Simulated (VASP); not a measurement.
Input of a VASP 6.6.1 run:

INCAR

```
PREC     = Accurate       # precision mode
ENCUT    = 600            # plane-wave cutoff, eV
EDIFF    = 1E-6           # SCF threshold, eV
ISMEAR   = 1              # smearing method
SIGMA    = 0.1            # smearing width, eV
LREAL    = False          # projectors in reciprocal space
LASPH    = True           # aspherical terms in the spheres
NELM     = 120            # most SCF steps
ALGO     = Normal         # electronic algorithm
ISIF     = 2              # what is computed and relaxed
LWAVE    = False          # write WAVECAR
LCHARG   = False          # write CHGCAR
GGA      = PE             # functional
NBANDS   = 44             # bands
GGA_COMPAT= False
```

File KPOINTS:

```
regular mesh
0
Gamma
  4 4 4
```

Contents of POSCAR:

```
AlBiN3
1.0
    2.7258150000      4.7212450000      0.0000000000
   -2.7258150000      4.7212450000      0.0000000000
    0.0000000000     -3.1474970000      4.5277110000
Bi N Al
2 6 2
Direct
    0.0000000000      0.0000000000      0.0000000000
    0.5000000000      0.5000000000      0.5000000000
    0.4907000000      0.4354000000      0.8743000000
    0.9482000000      0.4907000000      0.8743000000
    0.4354000000      0.9482000000      0.8743000000
    0.4482000000      0.9354000000      0.3743000000
    0.9354000000      0.9907000000      0.3743000000
    0.9907000000      0.4482000000      0.3743000000
    0.2222000000      0.2222000000      0.6666000000
    0.7222000000      0.7222000000      0.1666000000
```

Potentials or basis: VASP PAW PBE potentials, release 64 (Bi_d, N, Al).

Run with:

```sh
$ cat potpaw_PBE.64/Bi_d/POTCAR potpaw_PBE.64/N/POTCAR potpaw_PBE.64/Al/POTCAR > POTCAR
$ mpirun -np 1 vasp_std > vasp.out
```

**Question.** What does it give for the largest force?

**Answer.** 1.019 eV/Å.

**Question.** Predict the pressure.

**Answer.** 10.1 GPa.

Stress tensor (GPa, compression positive):
```
 8.92  0.00  0.00
 0.00  8.92  0.00
 0.00  0.00 12.57
```

Caveat: the cell stands under pressure; forces of over 1 eV/Å act on the atoms, so gaps and moduli don't describe the material at rest.

Cost: the PBE single point behind this (10 atoms in its input) took 1.9 min of wall time on one MPI rank of Intel Xeon (Emerald Rapids). The host was shared, so the time is rough.
